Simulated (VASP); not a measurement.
# Pd (Fm-3m) in VASP: further runs

The runs below take Pd through elastic constants, single point, with SVWN5, BLYP, LDA.

Program: VASP 6.6.1. These are calculated values, not measurements. Logs are shortened: lines on timing, memory, paths and dates and some standing lists are left out, and cuts for length are marked.

## (1) The cell of the first run

Symmetry: Fm-3m, No. 225, cubic system. The conventional cell has a = 3.893 Å, b = 3.893 Å, c = 3.893 Å, α = 90.00°, β = 90.00°, γ = 90.00°. Pd (site symmetry m-3m) has 12 Pd at 2.75 Å within 3.6 Å.

## (2) Elastic constants, SVWN5, collinear spin

Input file INCAR:

```
SYSTEM = Pd
PREC = Accurate ; ENCUT = 500
EDIFF = 1E-8 ; ISMEAR = 1
SIGMA = 0.1 ; LREAL = .FALSE.
LASPH = .TRUE. ; NELM = 200
ALGO = Normal ; ISIF = 3
LWAVE = .FALSE. ; LCHARG = .FALSE.
ISPIN = 2 ; MAGMOM = 1.02
LORBIT = 11 ; NUPDOWN = 1.0
LMAXMIX = 4 ; GGA = VW
IBRION = 6 ; NFREE = 2
POTIM = 0.015 ; NSW = 1
GGA_COMPAT = .FALSE.
```

Input file KPOINTS:

```
regular mesh
0
G
  16 16 16
  0 0 0
```

Input file POSCAR:

```
Pd
1.0
    0.0000000000      1.9465000000      1.9465000000
    1.9465000000      0.0000000000      1.9465000000
    1.9465000000      1.9465000000      0.0000000000
Pd
1
Direct
    0.0000000000      0.0000000000      0.0000000000
```

Potentials or basis: VASP PAW PBE potentials, release 64 (Pd).

Launch:

```
$ cat potpaw_PBE.64/Pd/POTCAR > POTCAR
$ mpirun -np 1 vasp_std > vasp.out
```

OUTCAR:

```text
SYSTEM = Pd
   PREC = Accurate
   ENCUT = 500
   EDIFF = 1E-8
   ISMEAR = 1
   LREAL = .FALSE.
   LASPH = .TRUE.
   NELM = 200
   ISIF = 3
   ISPIN = 2
   LORBIT = 11
   NUPDOWN = 1.0
   GGA = VW
   IBRION = 6
   NFREE = 2
   POTIM = 0.015
   NSW = 1

 ion  position               nearest neighbor table
   1  0.000  0.000  0.000-

  LATTYP: Found a face centered cubic cell.
 ALAT       =     3.8930000000

  Lattice vectors:

 A1 = (   0.0000000000,   1.9465000000,   1.9465000000)
 A2 = (   1.9465000000,   0.0000000000,   1.9465000000)
 A3 = (   1.9465000000,   1.9465000000,   0.0000000000)

Analysis of symmetry for initial positions (statically):
=====================================================================
 Subroutine PRICEL returns:
 Original cell was already a primitive cell.

 Routine SETGRP: Setting up the symmetry group for a
 face centered cubic supercell.

 Subroutine GETGRP returns: Found 48 space group operations
 (whereof 48 operations were pure point group operations)
 out of a pool of 48 trial point group operations.

The static configuration has the point symmetry O_h .

Analysis of symmetry for dynamics (positions and initial velocities):
=====================================================================
 Subroutine PRICEL returns:
 Original cell was already a primitive cell.

 Routine SETGRP: Setting up the symmetry group for a
 face centered cubic supercell.

 Subroutine GETGRP returns: Found 48 space group operations
 (whereof 48 operations were pure point group operations)
 out of a pool of 48 trial point group operations.

The dynamic configuration has the point symmetry O_h .

Analysis of structural, dynamic, and magnetic symmetry:
=====================================================================
 Subroutine PRICEL returns:
 Original cell was already a primitive cell.

 Routine SETGRP: Setting up the symmetry group for a
 face centered cubic supercell.

 Subroutine GETGRP returns: Found 48 space group operations
 (whereof 48 operations were pure point group operations)
 out of a pool of 48 trial point group operations.

The overall configuration has the point symmetry O_h .

 Subroutine INISYM returns: Found 48 space group operations
 (whereof 48 operations are pure point group operations),
 and found     1 'primitive' translations

----------------------------------------------------------------------------------------

                                     Primitive cell

  volume of cell :      14.7500

  direct lattice vectors                    reciprocal lattice vectors
     0.000000000  1.946500000  1.946500000    -0.256871307  0.256871307  0.256871307
     1.946500000  0.000000000  1.946500000     0.256871307 -0.256871307  0.256871307
     1.946500000  1.946500000  0.000000000     0.256871307  0.256871307 -0.256871307

  length of vectors
     2.752766699  2.752766699  2.752766699     0.444914156  0.444914156  0.444914156

  position of ions in fractional coordinates (direct lattice)
     0.000000000  0.000000000  0.000000000

  ion indices of the primitive-cell ions
   primitive index   ion index
                 1           1

----------------------------------------------------------------------------------------

 KPOINTS: regular mesh

Automatic generation of k-mesh.
 Grid dimensions read from file:
 generate k-points for:   16   16   16

[... 110 lines left out ...]
  ext. energy  EPLUGINS =         0.00000000
  ---------------------------------------------------
  free energy    TOTEN  =        40.17198179 eV

  energy without entropy =       40.17216224  energy(sigma->0) =       40.17204194

------------------------ aborting loop because EDIFF is reached ----------------------------------------

  FORCE on cell =-STRESS in cart. coord.  units (eV):
  Direction    XX          YY          ZZ          XY          YZ          ZX
  --------------------------------------------------------------------------------------
  -------------------------------------------------------------------------------------
  Total       -0.4168321     -0.4168321     -0.4168321      0.0000000      0.0000000      0.0000000
  in kB      -45.2770885    -45.2770885    -45.2770885      0.0000000      0.0000000      0.0000000
  external PRESSURE =     -45.2770885 kB  Pullay stress =       0.0000000 kB
[... 86 lines left out ...]
  FREE ENERGIE OF THE ION-ELECTRON SYSTEM (eV)
  ---------------------------------------------------
  free  energy   TOTEN  =        40.1689497480 eV

  energy  without entropy=       40.1692517285  energy(sigma->0) =       40.16905041

[... ionic steps 4 to 12 ...]

--------------------------------------- Ionic step       13  -------------------------------------------

 number of electron       9.9999999 magnetization       1.0000000

------------------------ aborting loop because EDIFF is reached ----------------------------------------
[... 65 lines left out ...]
--------------------------------------- Ionic step       15  -------------------------------------------

 number of electron       9.9999999 magnetization       1.0000000

 Free energy of the ion-electron system (eV)
  ---------------------------------------------------
  ext. energy  EPLUGINS =         0.00000000
  ---------------------------------------------------
  free energy    TOTEN  =        40.17198117 eV

  energy without entropy =       40.17216163  energy(sigma->0) =       40.17204132

 E-fermi :   9.1373     XC(G=0): -13.5412

 val. band max:       11.5896536942   @ k =   0.5000   0.1875   0.0625
 cond. band min:       9.1391562801   @ k =   0.4375   0.1250   0.0625
 fundamental gap:     -2.4504974141
 Fermi energy:        11.6081139869

 spin component 1

 k-point     1 :       0.0000    0.0000    0.0000
  band No.  band energies     occupation
      1       2.0344      1.00000
      2       6.1319      1.00000
      3       6.1319      1.00000
      4       6.1319      1.00000
      5       7.7668      1.00000
      6       7.7668      1.00000
      7      26.5174      0.00000
      8      31.2181      0.00000
      9      31.2181      0.00000
     10      31.2181      0.00000
[... 287 lines left out ...]
 k-point    24 :      -0.0625    0.0625    0.0000
  band No.  band energies     occupation
      1       2.4069      1.00000
      2       5.9903      1.00000
      3       6.2479      1.00000
      4       6.2871      1.00000
      5       7.6352      1.00000
      6       7.7911      1.00000
      7      26.8732      0.00000
      8      29.4128      0.00000
      9      30.9777      0.00000
     10      31.9550      0.00000

 [... further k-points ...]

 spin component 2

 k-point     1 :       0.0000    0.0000    0.0000
  band No.  band energies     occupation
      1       2.3211      1.00000
      2       6.7295      1.00000
      3       6.7295      1.00000
      4       6.7295      1.00000
      5       8.3367      1.00000
      6       8.3367      1.00000
      7      26.7844      0.00000
      8      31.4912      0.00000
      9      31.4912      0.00000
     10      31.4912      0.00000
[... 327 lines left out ...]
  FREE ENERGIE OF THE ION-ELECTRON SYSTEM (eV)
  ---------------------------------------------------
  free  energy   TOTEN  =        40.1719811714 eV

  energy  without entropy=       40.1721616261  energy(sigma->0) =       40.17204132

 INTERNAL STRAIN TENSORS FROM STRAINED CELLS
 ============================================

 INTERNAL STRAIN TENSOR FOR ION    1 for displacements in x,y,z  (eV/Angst):
          X           Y           Z          XY          YZ          ZX
  --------------------------------------------------------------------------------
  x     0.00000    -0.00000    -0.00000    -0.00000     0.00000    -0.00000
  y     0.00000     0.00000    -0.00000     0.00000     0.00000     0.00000
  z     0.00000     0.00000    -0.00000     0.00000    -0.00000     0.00000

 INTERNAL STRAIN TENSORS FROM DISPLACED ATOMS
 ============================================

 INTERNAL STRAIN TENSOR FOR ION    1 for displacements in x,y,z  (eV/Angst):
          X           Y           Z          XY          YZ          ZX
  --------------------------------------------------------------------------------
  x     0.00000     0.00000     0.00000     0.00000     0.00000     0.00000
  y     0.00000     0.00000     0.00000     0.00000     0.00000     0.00000
  z     0.00000     0.00000     0.00000     0.00000     0.00000     0.00000

 Eigenvectors and eigenvalues of the dynamical matrix
 ----------------------------------------------------

   1 f/i=    0.000000 THz     0.000000 2PiTHz    0.000000 cm-1     0.000000 meV
             X         Y         Z           dx          dy          dz
      0.000000  0.000000  0.000000     0.707107   -0.707107    0.000000

   2 f/i=    0.000000 THz     0.000000 2PiTHz    0.000000 cm-1     0.000000 meV
             X         Y         Z           dx          dy          dz
      0.000000  0.000000  0.000000    -0.707107   -0.707107    0.000000

   3 f/i=    0.000000 THz     0.000000 2PiTHz    0.000000 cm-1     0.000000 meV
             X         Y         Z           dx          dy          dz
      0.000000  0.000000  0.000000     0.000000    0.000000    1.000000

--------------------------------------------------------------------------------------------------------

 ELASTIC MODULI CONTR FROM IONIC RELAXATION (kBar)
 Direction    XX          YY          ZZ          XY          YZ          ZX
 --------------------------------------------------------------------------------
 XX           0.0000      0.0000      0.0000      0.0000      0.0000      0.0000
 YY           0.0000      0.0000      0.0000      0.0000      0.0000      0.0000
 ZZ           0.0000      0.0000      0.0000      0.0000      0.0000      0.0000
 XY           0.0000      0.0000      0.0000      0.0000      0.0000      0.0000
 YZ           0.0000      0.0000      0.0000      0.0000      0.0000      0.0000
 ZX           0.0000      0.0000      0.0000      0.0000      0.0000      0.0000
 --------------------------------------------------------------------------------

 TOTAL ELASTIC MODULI (kBar)
 Direction    XX          YY          ZZ          XY          YZ          ZX
 --------------------------------------------------------------------------------
 XX        2695.1003   1628.7962   1628.7962      0.0000     -0.0000     -0.0000
 YY        1628.7962   2695.1003   1628.7962     -0.0000      0.0000      0.0000
 ZZ        1628.7962   1628.7962   2695.1003     -0.0000      0.0000     -0.0000
 XY           0.0000     -0.0000     -0.0000    990.4985      0.0000      0.0000
 YZ          -0.0000      0.0000      0.0000      0.0000    990.4985      0.0000
 ZX          -0.0000      0.0000     -0.0000      0.0000      0.0000    990.4985
 --------------------------------------------------------------------------------

 total charge

# of ion       s       p       d       tot
------------------------------------------
    1        0.494   0.532   8.364   9.391

 magnetization (x)

# of ion       s       p       d       tot
------------------------------------------
    1        0.035   0.066   0.861   0.962
```

It took 30 min on 1 thread of Intel Xeon Platinum 8259CL at 2.50GHz (Skylake/Cascade Lake), shared host; peak memory 0.6 GiB.

Results:

```yaml
Net_moment: 1.00 μB per cell
Site_moments: Pd +0.96 μB
Valence_electrons_inside_the_program's_atomic_spheres: Pd 9.39
Elastic_constants_C11_C12_C44: 265, 158, 99 GPa
Voigt_bulk_modulus: 194 GPa
```

Elastic tensor in Voigt notation (GPa, in the Cartesian axes of the cell as first typed):
```
265 158 158   0   0   0
158 265 158   0   0   0
158 158 265   0   0   0
  0   0   0  99   0   0
  0   0   0   0  99   0
  0   0   0   0   0  99
```

Clamped-ion elastic tensor (GPa):
```
265 158 158   0   0   0
158 265 158   0   0   0
158 158 265   0   0   0
  0   0   0  99   0   0
  0   0   0   0  99   0
  0   0   0   0   0  99
```

Note on the elastic constants: the cell is under a tension of 4.5 GPa (a pressure of −4.5 GPa), the mean of the first three numbers on OUTCAR's first "in kB" line. By convention, VASP's IBRION = 6 tables give the curvature of the energy in logarithmic strain, while the moduli and stability follow from the slopes of stress against strain. In a stressed cell the two differ by the pressure in the nine constants of the upper-left block (C11, C12, …, C33). So 4.5 GPa was taken from those nine, and the others, such as C44, are unchanged. That makes C11 265 GPa in place of 270, and the Voigt bulk modulus 194 GPa in place of 198. The table in the OUTCAR excerpt is as VASP printed it.

Caveat: the cell is under stress, which shifts elastic constants; the PAW data sets were made with another functional, which shifts forces and pressure a little; the total moment is fixed, so each spin has its own Fermi level and the state may be an excited one.

## (3) Single point, BLYP

POSCAR is that of step 2.

Input file INCAR.step1:

```
SYSTEM = Pd
PREC = Accurate ; ENCUT = 470
EDIFF = 1E-6 ; ISMEAR = -1
SIGMA = 0.05 ; LREAL = .FALSE.
LASPH = .TRUE. ; NELM = 120
ALGO = Normal ; ISIF = 2
LWAVE = .FALSE. ; LCHARG = .TRUE.
LMAXMIX = 4 ; GGA = B5
ALDAX = 1.0 ; AGGAX = 1.0
AGGAC = 1.0 ; ALDAC = 0.0
NBANDS = 15 ; GGA_COMPAT = .FALSE.
NEDOS = 2001 ; LORBIT = 11
```

Input file KPOINTS.step1:

```
Automatic mesh
0
G
  7 7 7
  0 0 0
```

Input file INCAR.step2:

```
SYSTEM = Pd
PREC = Accurate ; ENCUT = 470
EDIFF = 1E-6 ; ISMEAR = -5
SIGMA = 0.05 ; LREAL = .FALSE.
LASPH = .TRUE. ; NELM = 120
ALGO = Normal ; ISIF = 2
LWAVE = .FALSE. ; LCHARG = .FALSE.
LMAXMIX = 4 ; GGA = B5
ALDAX = 1.0 ; AGGAX = 1.0
AGGAC = 1.0 ; ALDAC = 0.0
LORBIT = 10 ; NBANDS = 15
NEDOS = 1001 ; ICHARG = 11
GGA_COMPAT = .FALSE.
```

Input file KPOINTS.step2:

```
Automatic mesh
0
G
  11 11 11
  0 0 0
```

Potentials or basis: VASP PAW PBE potentials, release 64 (Pd_sv_GW).

Launch:

```
$ cat potpaw_PBE.64/Pd_sv_GW/POTCAR > POTCAR
$ cp INCAR.step1 INCAR
$ cp KPOINTS.step1 KPOINTS
$ mpirun -np 1 vasp_std > vasp.out
$ cp INCAR.step2 INCAR
$ cp KPOINTS.step2 KPOINTS
$ mpirun -np 1 vasp_std > vasp.out
```

OUTCAR:

```text
SYSTEM = Pd
   PREC = Accurate
   ENCUT = 470
   EDIFF = 1E-6
   ISMEAR = -5
   LREAL = .FALSE.
   LASPH = .TRUE.
   NELM = 120
   ISIF = 2
   GGA = B5
   LORBIT = 10
   ICHARG = 11

 ion  position               nearest neighbor table
   1  0.000  0.000  0.000-

  LATTYP: Found a face centered cubic cell.
 ALAT       =     3.8930000000

  Lattice vectors:

 A1 = (   0.0000000000,   1.9465000000,   1.9465000000)
 A2 = (   1.9465000000,   0.0000000000,   1.9465000000)
 A3 = (   1.9465000000,   1.9465000000,   0.0000000000)

[... 609 lines left out ...]
     14      31.5395      0.00000
     15      34.0635      0.00000

 [... further k-points ...]
[... 5 lines left out ...]
  --------------------------------------------------------------------------------------
  -------------------------------------------------------------------------------------
  Total        1.0210806      1.0210806      1.0210806      0.0000000      0.0000000      0.0000000
  in kB      110.9117067    110.9117067    110.9117067      0.0000000      0.0000000      0.0000000
  external PRESSURE =     110.9117067 kB  Pullay stress =       0.0000000 kB

 VOLUME and BASIS-vectors are now :
 -----------------------------------------------------------------------------
  energy-cutoff  :      470.00
  volume of cell :       14.75
      direct lattice vectors                 reciprocal lattice vectors
     0.000000000  1.946500000  1.946500000    -0.256871307  0.256871307  0.256871307
     1.946500000  0.000000000  1.946500000     0.256871307 -0.256871307  0.256871307
     1.946500000  1.946500000  0.000000000     0.256871307  0.256871307 -0.256871307

 POSITION                                       TOTAL-FORCE (eV/Angst)
 -----------------------------------------------------------------------------------
      0.00000      0.00000      0.00000         0.000000      0.000000      0.000000
 -----------------------------------------------------------------------------------
    total drift:                               -0.000000      0.000000     -0.000000

  FREE ENERGIE OF THE ION-ELECTRON SYSTEM (eV)
  ---------------------------------------------------
  free  energy   TOTEN  =        -2.9405751814 eV

  energy  without entropy=       -2.9405751814  energy(sigma->0) =       -2.94057518

 total charge

# of ion       s       p       d       f       tot
--------------------------------------------------
    1        2.161   6.100   7.465   0.012  15.737
```

OUTCAR.step1:

```text
SYSTEM = Pd
   PREC = Accurate
   ENCUT = 470
   EDIFF = 1E-6
   ISMEAR = -1
   LREAL = .FALSE.
   LASPH = .TRUE.
   NELM = 120
   ISIF = 2
[... 570 lines left out ...]
 -----------------------------------------------------------------------------------
    total drift:                               -0.000000     -0.000000     -0.000000

  FREE ENERGIE OF THE ION-ELECTRON SYSTEM (eV)
  ---------------------------------------------------
  free  energy   TOTEN  =        -2.9693651127 eV

  energy  without entropy=       -2.9463654334  energy(sigma->0) =       -2.95786527

 total charge

# of ion       s       p       d       f       tot
--------------------------------------------------
    1        2.161   6.096   7.476   0.012  15.746
```

It took 12 s on 1 thread of AMD EPYC 9R45 (Zen 5), shared host; peak memory 0.11 GiB.

Results:

```yaml
Valence_electrons_inside_the_program's_atomic_spheres: Pd 15.74
```

Caveat: the k points lie up to 0.40 Å⁻¹ apart; the PAW data sets were made with another functional, which shifts forces and pressure a little.

## (4) Single point, LDA

POSCAR is that of step 3.

Input file INCAR.step1:

```
PREC = Accurate ; ENCUT = 470
EDIFF = 1E-6 ; ISMEAR = -1
SIGMA = 0.05 ; LREAL = False
LASPH = True ; NELM = 120
ALGO = Normal ; ISIF = 2
LWAVE = False ; LCHARG = True
LMAXMIX = 4 ; GGA = CA
NBANDS = 15 ; GGA_COMPAT = False
NEDOS = 2001 ; LORBIT = 11
```

Input file KPOINTS.step1:

```
Automatic mesh
0
Gamma
  7 7 7
```

Input file INCAR.step2:

```
PREC = Accurate ; ENCUT = 470
EDIFF = 1E-6 ; ISMEAR = -5
SIGMA = 0.05 ; LREAL = False
LASPH = True ; NELM = 120
ALGO = Normal ; ISIF = 2
LWAVE = False ; LCHARG = False
LMAXMIX = 4 ; GGA = CA
LORBIT = 10 ; NBANDS = 15
NEDOS = 2001 ; ICHARG = 11
GGA_COMPAT = False
```

Input file KPOINTS.step2:

```
Automatic mesh
0
Gamma
  11 11 11
```

Potentials or basis: VASP PAW LDA potentials, release 64 (Pd_sv_GW).

Launch:

```
$ cat potpaw_LDA.64/Pd_sv_GW/POTCAR > POTCAR
$ cp INCAR.step1 INCAR
$ cp KPOINTS.step1 KPOINTS
$ mpirun -np 1 vasp_std > vasp.out
$ cp INCAR.step2 INCAR
$ cp KPOINTS.step2 KPOINTS
$ mpirun -np 1 vasp_std > vasp.out
```

It took 7.5 s on 1 thread of AMD EPYC 9R45 (Zen 5), shared host; peak memory 0.1 GiB.

Results (log left out):

* Valence electrons inside the program's atomic spheres: Pd 15.67

Levels at points of the mesh, in eV from the Fermi level:
```csv
k point,band 6,band 7,band 8,band 9,band 10,band 11,band 12,band 13
"(0.00, 0.00, 0.00)",-2.85,-2.85,-2.85,-1.20,-1.20,16.95,21.61,21.61
```

Caveat: the k points lie up to 0.40 Å⁻¹ apart.
